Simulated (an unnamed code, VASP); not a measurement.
Two plane-wave programs on Ta4N3

INCAR

```
ALGO = Normal ; EDIFF = 1E-6
ENCUT = 700 ; GGA = PE
GGA_COMPAT = F ; ISIF = 2
ISMEAR = 0 ; LASPH = T
LCHARG = F ; LREAL = F
LWAVE = F ; NBANDS = 42
NELM = 120 ; PREC = Accurate
SIGMA = 0.1
```

File KPOINTS:

```
k-points
0
Gamma
  4 4 4
```

Contents of POSCAR:

```
Ta4N3
1.0
    4.1698642300      0.0000000000      0.0000000000
    0.0000000000      4.8098710100      0.0000000000
    0.0000000000      0.0000000000      5.7046534000
Ta N
4 3
Direct
    0.2426681500      0.6777137400      0.0000000000
    0.7573318500      0.6777137400      0.0000000000
    0.7573318500      0.3222862600      0.0000000000
    0.2426681500      0.3222862600      0.0000000000
    0.5000000000      0.1662430000      0.0000000000
    0.5000000000      0.8337570000      0.0000000000
    0.5000000000      0.5000000000      0.5000000000
```

Input for the unnamed code:

```yaml
crystal:
  lattice:
    - [4.16986423, 0.0, 0.0]
    - [0.0, 4.80987101, 0.0]
    - [0.0, 0.0, 5.7046534]
  atoms:
    - { symbol: Ta, position: [0.24266815, 0.67771374, 0.0] }
    - { symbol: Ta, position: [0.75733185, 0.67771374, 0.0] }
    - { symbol: Ta, position: [0.75733185, 0.32228626, 0.0] }
    - { symbol: Ta, position: [0.24266815, 0.32228626, 0.0] }
    - { symbol: "N", position: [0.5, 0.166243, 0.0] }
    - { symbol: "N", position: [0.5, 0.833757, 0.0] }
    - { symbol: "N", position: [0.5, 0.5, 0.5] }
basis:
  ecutwfc: 420
kpoints:
  mp_grid: { grid: [4, 4, 4] }
hamiltonian:
  xc: pbe
scf:
  occupations: { method: gaussian, width: 0.1 }
  lower_state_search: "off"
output:
  forces: true
  stress: true
  eigenvalues: true
```

Alike in both runs: task single point; functional PBE; k mesh 4 × 4 × 4; occupations gaussian, width 0.1 eV; no spin polarisation.

```csv
,VASP,unnamed code
version,VASP 6.6.1,unnamed code
potentials or method,"VASP PAW PBE potentials, release 64 (Ta_sv_GW, N), cutoff 700 eV","scalar-relativistic, plane waves, PAW"
valence electrons in the cell,67,67
```

```tsv
	VASP	unnamed code	unnamed code less VASP
gap on the k mesh at the Fermi level (eV)	none	none	-
rms of the force components (eV/Å)	32.456	31.676	-0.7797
```

Atom by atom the forces differ by 0.804 eV/Å (rms over components). A gap of «none» marks a metal or a gap that the smearing closes.

The k mesh is coarse, so the values compare programs but aren't converged. Spin-orbit coupling is off throughout.

Cost of the runs:

|  | unnamed code | VASP |
| --- | --- | --- |
| wall time | 4.5 s | not given |
| run on | 1 thread | 1 core |
| processor | Intel Xeon 6975P-C (Granite Rapids) | Intel Xeon 6975P-C (Granite Rapids) |
| launch command | `dft run input.yaml --threads 1 --pin off --max-ram 2560MiB --backend cpu --events-out ev --progress --plain --runs-dir out` | `mpirun -np 1 vasp_std > vasp.out` |

Each time is that of a single run on a shared host, so it is rough. A time includes anything else that the run computed. The unnamed code was a development build. These times show the scale of the cost.
